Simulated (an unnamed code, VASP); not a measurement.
# Two plane-wave programs on AgCl

File INCAR:

```
SYSTEM = AgCl
PREC = Accurate ; ENCUT = 600
EDIFF = 1E-7 ; ISMEAR = -1
SIGMA = 0.05 ; LREAL = .False.
LASPH = .True. ; NELM = 100
ALGO = Normal ; ISIF = 3
LWAVE = .False. ; LCHARG = .False.
GGA = PE ; IBRION = 2
NSW = 100 ; EDIFFG = -0.005
```

Contents of KPOINTS:

```
regular mesh
0
Gamma
  11 11 6
  0 0 0
```

POSCAR

```
AgCl
1.0
    3.9900346047      0.0000000000      0.0000000000
   -1.9950173024      3.4554713297      0.0000000000
    0.0000000000      0.0000000000      6.5037564057
Ag Cl
2 2
Direct
    0.3333333333      0.6666666667      0.0000000000
    0.6666666667      0.3333333333      0.5000000000
    0.3333333333      0.6666666667      0.3760000000
    0.6666666667      0.3333333333      0.8760000000
```

Input for the unnamed code:

```yaml
crystal:
  lattice:
    - [3.9900346047, 0.0, 0.0]
    - [-1.9950173024, 3.4554713297, 0.0]
    - [0.0, 0.0, 6.5037564057]
  atoms:
    - { symbol: Ag, position: [0.3333333333, 0.6666666667, 0.0] }
    - { symbol: Ag, position: [0.6666666667, 0.3333333333, 0.5] }
    - { symbol: Cl, position: [0.3333333333, 0.6666666667, 0.376] }
    - { symbol: Cl, position: [0.6666666667, 0.3333333333, 0.876] }
kpoints:
  mp_grid: { grid: [11, 11, 6] }
scf:
  occupations: { method: fermi_dirac, width: 0.05 }
hamiltonian:
  xc: pbe
  pseudopotentials: { kind: paw }
output:
  forces: true
  stress: true
relax:
  f_tol: 0.005
  max_steps: 80
  cell: {}
```

Alike in both runs: task relaxation of cell and atoms; functional PBE; k mesh 11 × 11 × 6; occupations fermi-dirac, width 0.05 eV; no spin polarisation.

```csv
,VASP,unnamed code
version,VASP 6.6.1,unnamed code
potentials or method,"VASP PAW PBE potentials, release 64 (Ag, Cl)","PAW with the unnamed code's default frozen-core files, scalar-relativistic"
plane-wave cutoff (eV),600,420
valence electrons in the cell,36,52
```

VASP gave:

```
relaxed volume (Å³/atom)                                     : 27.72
relaxed cell length with the largest relative difference (Å) : 4.294
```

Question: What did the unnamed code give for the same quantities?

Answer: Relaxed volume (Å³/atom): 27.78; relaxed cell length with the largest relative difference (Å): 4.298.

VASP's potentials hold 36 valence electrons a cell and the unnamed code's 52, so a difference there can come from the potentials and not from the codes.

Noted on VASP's run: the volume moved by over 15 %.

Run times:

- unnamed code: 78 s of wall time on 1 thread of an Arm Neoverse V2, started by `dft run input.yaml --threads 1 --pin off --max-ram 3072MiB --backend cpu --events-out ev --progress --plain --runs-dir out`.

Each time is that of a single run on a shared host, so it is rough. The unnamed code's time covers its whole relaxation, of 6 steps. The unnamed code was a development build.
